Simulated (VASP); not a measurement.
# Ni (Im-3m) in VASP: further runs

Runs on Ni. Level: LDA. Tasks: single point.

Everything below comes from runs of VASP 6.6.1. Logs are shortened: lines on timing, memory, paths and dates and some standing lists are left out, and cuts for length are marked.

### Step 1. The cell of the first run

The structure is cubic, space group Im-3m (No. 229). The conventional cell has a = 2.767 Å, b = 2.767 Å, c = 2.767 Å, α = 90.00°, β = 90.00°, γ = 90.00°. Ni (site symmetry m-3m) has 14 Ni at 2.40 to 2.77 Å within 3.2 Å.

This isn't the form of Ni at room conditions, which is fcc.

### Step 2. Single point, LDA

INCAR

```
  PREC = Accurate
  ENCUT = 520
  EDIFF = 1E-6
  ISMEAR = -1
  SIGMA = 0.05
  LREAL = False
  LASPH = True
  NELM = 80
  ALGO = Normal
  ISIF = 2
  LWAVE = False
  LCHARG = True
  GGA = CA
  LELF = True
  LVHAR = True
  NBANDS = 17
```

KPOINTS

```
regular mesh
0
Gamma
  13 13 8
```

POSCAR

```
Ni
1.0
   -1.3837154700      1.3837154700      1.3837154700
    1.3837154700     -1.3837154700      1.3837154700
    2.7674309400      2.7674309400      0.0000000000
Ni
2
Direct
    0.0000000000      0.0000000000      0.0000000000
    0.5000000000      0.5000000000      0.5000000000
```

Potentials or basis: VASP PAW LDA potentials, release 64 (Ni).

Started as:

```console
$ cat potpaw_LDA.64/Ni/POTCAR > POTCAR
$ mpirun -np 1 vasp_std > vasp.out
```

OUTCAR:

```text
PREC = Accurate
   ENCUT = 520
   EDIFF = 1E-6
   ISMEAR = -1
   LREAL = False
   LASPH = True
   NELM = 80
   ISIF = 2
   GGA = CA

 ion  position               nearest neighbor table
   1  0.000  0.000  0.000-   2 2.40   2 2.40   2 2.40   2 2.40   2 2.77   2 2.77   2 2.77   2 2.77

   2  0.500  0.500  0.500-   1 2.40   1 2.40   1 2.40   1 2.40   1 2.77   1 2.77   1 2.77   1 2.77

  LATTYP: Found a base centered orthorhombic cell.
 ALAT       =     2.7674309400
 B/A-ratio  =     1.4142135624
 C/A-ratio  =     1.4142135624

  Lattice vectors:

 A1 = (  -1.3837154700,   1.3837154700,   1.3837154700)
 A2 = (   1.3837154700,  -1.3837154700,   1.3837154700)
 A3 = (   2.7674309400,   2.7674309400,   0.0000000000)

Analysis of symmetry for initial positions (statically):
=====================================================================
 Subroutine PRICEL returns following result:

  LATTYP: Found a body centered cubic cell.
 ALAT       =     2.7674309400

  Lattice vectors:

 A1 = (  -1.3837154700,   1.3837154700,  -1.3837154700)
 A2 = (  -1.3837154700,  -1.3837154700,   1.3837154700)
 A3 = (   1.3837154700,   1.3837154700,   1.3837154700)

   2 primitive cells build up your supercell.

 Routine SETGRP: Setting up the symmetry group for a
 base centered orthorhombic supercell.

 Subroutine GETGRP returns: Found  8 space group operations
 (whereof  8 operations were pure point group operations)
 out of a pool of  8 trial point group operations.

The static configuration has the point symmetry D_2h.

Analysis of symmetry for dynamics (positions and initial velocities):
=====================================================================
 Subroutine PRICEL returns following result:

  LATTYP: Found a body centered cubic cell.
 ALAT       =     2.7674309400

  Lattice vectors:

 A1 = (  -1.3837154700,   1.3837154700,  -1.3837154700)
 A2 = (  -1.3837154700,  -1.3837154700,   1.3837154700)
 A3 = (   1.3837154700,   1.3837154700,   1.3837154700)

   2 primitive cells build up your supercell.

 Routine SETGRP: Setting up the symmetry group for a
 base centered orthorhombic supercell.

 Subroutine GETGRP returns: Found  8 space group operations
 (whereof  8 operations were pure point group operations)
[... 93 lines left out ...]
   ICHARG =      2    charge: 1-file 2-atom 10-const
   ISPIN  =      1    spin polarized calculation?
   LNONCOLLINEAR =      F non collinear calculations
   LSORBIT =      F    spin-orbit coupling
   LASPH  =      T    aspherical Exc in radial PAW
   ENCUT  =  520.0 eV  38.22 Ry    6.18 a.u.   4.46  4.46  7.28*2*pi/ulx,y,z
   NELM   =     80;   NELMIN=  2; NELMDL= -5     # of ELM steps
   EDIFF  = 0.1E-05   stopping-criterion for ELM
   LREAL  =      F    real-space projection
   EDIFFG = 0.1E-04   stopping-criterion for IOM
   NSW    =      0    number of steps for IOM
   IBRION =     -1    ionic relax: 0-MD 1-quasi-New 2-CG
   NFREE  =      0    steps in history (QN), initial steepest desc. (CG)
   ISIF   =      2    stress and relaxation
   ISYM   =      2    0-nonsym 1-usesym 2-fastsym
   POTIM  = 0.5000    time-step for ionic-motion
   TEBEG  =    0.0;   TEEND  =   0.0 temperature during run
   PSTRESS=    0.0 pullay stress
   NELECT =      20.0000    total number of electrons
   NUPDOWN=      -1.0000    fix difference up-down
   EMIN   =  10.00;   EMAX   =-10.00  energy-range for DOS
   EFERMI =   0.00;   METHOD = LEGACY
   ISMEAR =    -1;   SIGMA  =   0.05  broadening in eV -4-tet -1-fermi 0-gaus
   EFERMI_NEDOS =   21; number of points for ismear=-14 and -15
   IALGO  =     38    algorithm
   IMIX   =      4    mixing-type and parameters
     AMIX     =   0.40;   BMIX     =  1.00
     AMIX_MAG =   1.60;   BMIX_MAG =  1.00
  volume/ion in A,a.u.               =      10.60        71.51
  Fermi-wavevector in a.u.,A,eV,Ry     =   1.605738  3.034405 35.081190  2.578395
  Thomas-Fermi vector in A             =   2.702037
   LORBIT       =      0    0 simple, 1 ext, 2 COOP (PROOUT), +10 PAW based schemes
   GGA     = CA    functional components
   LHFCALC =     F    Hartree Fock is set to
   AEXX    =    0.0000 exact exchange contribution
   IVDW    =     0    specifies the selected vdW correction
   LEPSILON=     F    determine dielectric tensor
   LRPA    =     F    only Hartree local field effects (RPA)
 non-spin polarized calculation
  energy-cutoff  :      520.00
  volume of cell :       21.19
 maximum number of plane-waves:       597
 NGX is ok and might be reduce to    18
   NGX =  9   NGY =  9   NGZ = 15

 number of electron      19.9999984 magnetization

 Free energy of the ion-electron system (eV)
  ---------------------------------------------------
  ext. energy  EPLUGINS =         0.00000000
  ---------------------------------------------------
  free energy    TOTEN  =       -12.93170431 eV

  energy without entropy =      -12.89901516  energy(sigma->0) =      -12.91535973

 E-fermi :   9.2456     XC(G=0): -13.7655

 val. band max:        9.2440847860   @ k =   0.0000   0.0000   0.2500
 cond. band min:       9.2456471319   @ k =  -0.3846   0.3846   0.2500
 fundamental gap:      0.0015623459
 Fermi energy:         9.2456264474

 k-point     1 :       0.0000    0.0000    0.0000
  band No.  band energies     occupation
      1       0.2641      2.00000
      2       4.7280      2.00000
      3       6.2657      2.00000
      4       7.2485      2.00000
      5       7.2516      2.00000
      6       7.2558      2.00000
[... 457 lines left out ...]
      4       6.2597      2.00000
      5       6.2858      2.00000
      6       7.1431      2.00000
[... 9 lines left out ...]
     16      21.7328      0.00000
     17      23.0800      0.00000

 [... further k-points ...]

------------------------ aborting loop because EDIFF is reached ----------------------------------------

  FORCE on cell =-STRESS in cart. coord.  units (eV):
  Direction    XX          YY          ZZ          XY          YZ          ZX
  --------------------------------------------------------------------------------------
  -------------------------------------------------------------------------------------
  Total       -1.5678529     -1.5678529     -1.5926000      0.0253236     -0.0000000     -0.0000000
  in kB     -118.5183277   -118.5183277   -120.3890336      1.9142781     -0.0000000     -0.0000000
  external PRESSURE =    -119.1418963 kB  Pullay stress =       0.0000000 kB

 VOLUME and BASIS-vectors are now :
 -----------------------------------------------------------------------------
  energy-cutoff  :      520.00
  volume of cell :       21.19
      direct lattice vectors                 reciprocal lattice vectors
    -1.383715470  1.383715470  1.383715470    -0.180672982  0.180672982  0.361345964
     1.383715470 -1.383715470  1.383715470     0.180672982 -0.180672982  0.361345964
     2.767430940  2.767430940  0.000000000     0.180672982  0.180672982  0.000000000

 POSITION                                       TOTAL-FORCE (eV/Angst)
 -----------------------------------------------------------------------------------
      0.00000      0.00000      0.00000        -0.000000      0.000000      0.000000
      1.38372      1.38372      1.38372         0.000000     -0.000000     -0.000000
 -----------------------------------------------------------------------------------
    total drift:                               -0.000000      0.000000     -0.000000

  FREE ENERGIE OF THE ION-ELECTRON SYSTEM (eV)
  ---------------------------------------------------
  free  energy   TOTEN  =       -12.9317043064 eV

  energy  without entropy=      -12.8990151599  energy(sigma->0) =      -12.91535973
```

OSZICAR:

```text
N       E                     dE             d eps       ncg     rms          rms(c)
DAV:   1     0.867491654883E+02    0.86749E+02   -0.93212E+03  8898   0.168E+03
DAV:   2    -0.117693836800E+02   -0.98519E+02   -0.92880E+02  8378   0.256E+02
DAV:   3    -0.150517354929E+02   -0.32824E+01   -0.31830E+01  9318   0.614E+01
DAV:   4    -0.150932414438E+02   -0.41506E-01   -0.41484E-01 10556   0.588E+00
DAV:   5    -0.150941551672E+02   -0.91372E-03   -0.91367E-03  9549   0.791E-01    0.141E+01
DAV:   6    -0.135967410614E+02    0.14974E+01   -0.11002E+01  8656   0.708E+01    0.793E+00
DAV:   7    -0.129758799378E+02    0.62086E+00   -0.22330E+00  8779   0.294E+01    0.251E+00
DAV:   8    -0.129357011262E+02    0.40179E-01   -0.21725E-02 13489   0.237E+00    0.681E-01
DAV:   9    -0.129318663858E+02    0.38347E-02   -0.11463E-03 10101   0.419E-01    0.920E-02
DAV:  10    -0.129316979472E+02    0.16844E-03   -0.73924E-05 11248   0.879E-02    0.347E-02
DAV:  11    -0.129317043179E+02   -0.63707E-05   -0.88624E-06  9333   0.309E-02    0.636E-03
DAV:  12    -0.129317043064E+02    0.11459E-07   -0.51361E-07  4891   0.108E-02
   1 F= -.12931704E+02 E0= -.12915360E+02  d E =-.326891E-01
```

Run time: 28 s. Hardware: 1 thread of Intel Xeon 6975P-C (Granite Rapids), shared host; peak memory 0.17 GiB.

What came out:

| Property | Result |
| --- | --- |
| Free energy | -12.9317 eV |
| Pressure | -11.9 GPa |
| Band gap on the k mesh | zero (bands 10 and 11 overlap by 0.85 eV) |

Levels at points of the mesh, in eV from the Fermi level:
```tsv
k point	band 7	band 8	band 9	band 10	band 11	band 12	band 13	band 14
(0.00, 0.00, 0.00)	-0.63	-0.56	-0.56	-0.40	0.34	0.41	6.92	19.42
(0.00, 0.00, 0.50)	-0.89	-0.89	-0.79	-0.79	-0.50	-0.50	16.11	16.11
```

Caveat: the cell stands under tension; the run has no spin polarisation.

### Step 3. Single point, LDA, collinear spin, ferromagnetic start

INCAR

```
PREC = Accurate
ENCUT = 520
EDIFF = 1E-7
ISMEAR = -1
SIGMA = 0.05
LREAL = F
LASPH = T
NELM = 150
ALGO = Normal
ISIF = 2
LWAVE = F
LCHARG = F
ISPIN = 2
MAGMOM = 1.5 1.5
LORBIT = 11
LMAXMIX = 4
NBANDS = 21
```

KPOINTS is that of step 2.

POSCAR is that of step 2.

Potentials or basis: VASP PAW LDA potentials, release 64 (Ni).

Started as:

```console
$ cat potpaw_LDA.64/Ni/POTCAR > POTCAR
$ mpirun -np 1 vasp_std > vasp.out
```

Run time: 95 s. Hardware: 1 thread of Intel Xeon 6975P-C (Granite Rapids), shared host; peak memory 0.24 GiB.

The run converged. Its results:

- Free energy: -12.9352 eV
- Pressure: -10.8 GPa
- Net moment: 0.86 μB per cell
- Site moments: Ni +0.43 μB
- Valence electrons inside the program's atomic spheres: Ni 9.37

Stress tensor (GPa, compression positive):
```
-10.80  -0.11   0.00
 -0.11 -10.80   0.00
  0.00   0.00 -10.89
```

Levels at points of the mesh, in eV from the Fermi level:
Spin up:
```tsv
k point	band 7	band 8	band 9	band 10	band 11	band 12	band 13	band 14
(0.00, 0.00, 0.00)	-0.84	-0.77	-0.77	-0.61	0.14	0.30	6.78	19.39
(0.00, 0.00, 0.50)	-1.14	-1.14	-1.00	-1.00	-0.71	-0.71	16.04	16.04
```
Spin down:
| k point | band 6 | band 7 | band 8 | band 9 | band 10 | band 11 | band 12 | band 13 | band 14 | band 15 |
| --- | --- | --- | --- | --- | --- | --- | --- | --- | --- | --- |
| (0.00, 0.00, 0.00) | -1.78 | -0.44 | -0.39 | -0.39 | -0.22 | 0.34 | 0.65 | 7.04 | 19.41 | 20.44 |
| (0.00, 0.00, 0.50) | -1.94 | -0.67 | -0.67 | -0.61 | -0.61 | -0.33 | -0.33 | 16.16 | 16.16 | 22.44 |

Caveat: the cell stands under tension.

### Step 4. Single point, LDA, collinear spin, ferromagnetic start

Changes to INCAR since step 3:

```diff
@@ -16,2 +16,3 @@
 LMAXMIX = 4
+GGA = CA
 NBANDS = 21
```

KPOINTS

```
Automatic mesh
0
Gamma
  13 13 8
```

POSCAR is that of step 3.

Started as:

```console
$ cat potpaw_LDA.64/Ni/POTCAR > POTCAR
$ mpirun -np 1 vasp_std > vasp.out
```

Wall time 92 s (1 thread of Intel Xeon 6975P-C (Granite Rapids), shared host); peak memory 0.25 GiB.

Results (log left out):

```
Free energy                                           : -12.9352 eV
Pressure                                              : -10.8 GPa
Net moment                                            : 0.86 μB per cell
Site moments                                          : Ni +0.43 μB
Valence electrons inside the program's atomic spheres : Ni 9.37
```

Stress tensor (GPa, compression positive):
```
-10.80  -0.11   0.00
 -0.11 -10.80   0.00
  0.00   0.00 -10.89
```

Levels at points of the mesh, in eV from the Fermi level:
Spin up:
| k point | band 8 | band 9 | band 10 | band 11 | band 12 | band 13 |
| --- | --- | --- | --- | --- | --- | --- |
| (0.00, 0.00, 0.00) | -0.77 | -0.77 | -0.61 | 0.14 | 0.30 | 6.78 |
| (0.00, 0.00, 0.50) | -1.14 | -1.00 | -1.00 | -0.71 | -0.71 | 16.04 |
Spin down:
```
           k point  band 7  band 8  band 9  band 10  band 11  band 12  band 13  band 14
(0.00, 0.00, 0.00)   -0.44   -0.39   -0.39    -0.22     0.34     0.65     7.04    19.41
(0.00, 0.00, 0.50)   -0.67   -0.67   -0.61    -0.61    -0.33    -0.33    16.16    16.16
```

Caveat: the cell stands under tension.

### Step 5. Single point, LDA, collinear spin, antiferromagnetic start

INCAR

```
SYSTEM = Ni
PREC = Accurate
ENCUT = 520
EDIFF = 1E-7
ISMEAR = -1
SIGMA = 0.05
LREAL = .FALSE.
LASPH = .TRUE.
NELM = 150
ALGO = Normal
ISIF = 2
LWAVE = .FALSE.
LCHARG = .FALSE.
ISPIN = 2
MAGMOM = 1.5 -1.5
LORBIT = 11
LMAXMIX = 4
GGA = CA
NBANDS = 21
```

KPOINTS

```
regular mesh
0
G
  13 13 8
  0 0 0
```

POSCAR is that of step 4.

Started as:

```console
$ cat potpaw_LDA.64/Ni/POTCAR > POTCAR
$ mpirun -np 1 vasp_std > vasp.out
```

Wall time 81 s (1 thread of Intel Xeon 6975P-C (Granite Rapids), shared host); peak memory 0.24 GiB.

Results (log left out):

```yaml
Free_energy: -12.9317 eV
Pressure: -11.9 GPa
Band_gap_on_the_k_mesh: zero (filled and empty bands overlap)
Net_moment: 0.00 μB per cell
Valence_electrons_inside_the_program's_atomic_spheres: Ni 9.37
```

Stress tensor (GPa, compression positive):
```
-11.83   0.19   0.00
  0.19 -11.83   0.00
  0.00   0.00 -12.02
```

Levels at points of the mesh, in eV from the Fermi level:
Spin up:
| k point | band 8 | band 9 | band 10 | band 11 | band 12 | band 13 |
| --- | --- | --- | --- | --- | --- | --- |
| (0.00, 0.00, 0.00) | -0.56 | -0.56 | -0.40 | 0.34 | 0.41 | 6.92 |
| (0.00, 0.00, 0.50) | -0.89 | -0.79 | -0.79 | -0.50 | -0.50 | 16.11 |
Spin down:
```csv
k point,band 7,band 8,band 9,band 10,band 11,band 12,band 13,band 14
"(0.00, 0.00, 0.00)",-0.63,-0.56,-0.56,-0.40,0.34,0.41,6.92,19.42
"(0.00, 0.00, 0.50)",-0.89,-0.89,-0.79,-0.79,-0.50,-0.50,16.11,16.11
```

Caveat: the cell stands under tension.
